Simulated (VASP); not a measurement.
Wanted: the native input for a VASP 6.6.1 run.

| Property | Result |
| --- | --- |
| Task | single point |
| Functional | LDA |
| Potentials or basis | VASP PAW LDA potentials, release 64 (Cd, Se) |
| Cutoff | 500 eV |
| k mesh | 10 × 10 × 10 |
| Occupations | gaussian, width 0.02 eV |
| Spin | no spin polarisation |
| Dipole correction | no |
| Further INCAR settings | ALGO = Normal; EDIFF = 1e-06; NBANDS = 16 |

The structure of CdSe lies in POSCAR:

```
CdSe
1.0
    0.0000000000      3.0040673418      3.0040673418
    3.0040673418      0.0000000000      3.0040673418
    3.0040673418      3.0040673418      0.0000000000
Cd Se
1 1
Direct
    0.0000000000      0.0000000000      0.0000000000
    0.2500000000      0.2500000000      0.2500000000
```

These files were run (other wordings do the same):

INCAR

```
SYSTEM = CdSe
  PREC = Accurate
  ENCUT = 500
  EDIFF = 1E-6
  ISMEAR = 0
  SIGMA = 0.02
  LREAL = .False.
  LASPH = .True.
  NELM = 120
  ALGO = Normal
  ISIF = 2
  LWAVE = .False.
  LCHARG = .False.
  NBANDS = 16
  GGA_COMPAT = .False.
```

KPOINTS

```
regular mesh
0
Gamma
  10 10 10
  0 0 0
```

Potentials or basis: VASP PAW LDA potentials, release 64 (Cd, Se).

Run with:

```bash
$ cat potpaw_LDA.64/Cd/POTCAR potpaw_LDA.64/Se/POTCAR > POTCAR
$ mpirun -np 1 vasp_std > vasp.out
```

It gave:

The pressure is 0.5 GPa. The band gap on the k mesh is 0.44 eV.

Caveat: semilocal functionals underestimate gaps, and a narrow one can read as zero.

It took 23 s on 1 thread of Intel Xeon 8481C (shared host), peak memory 0.17 GiB.
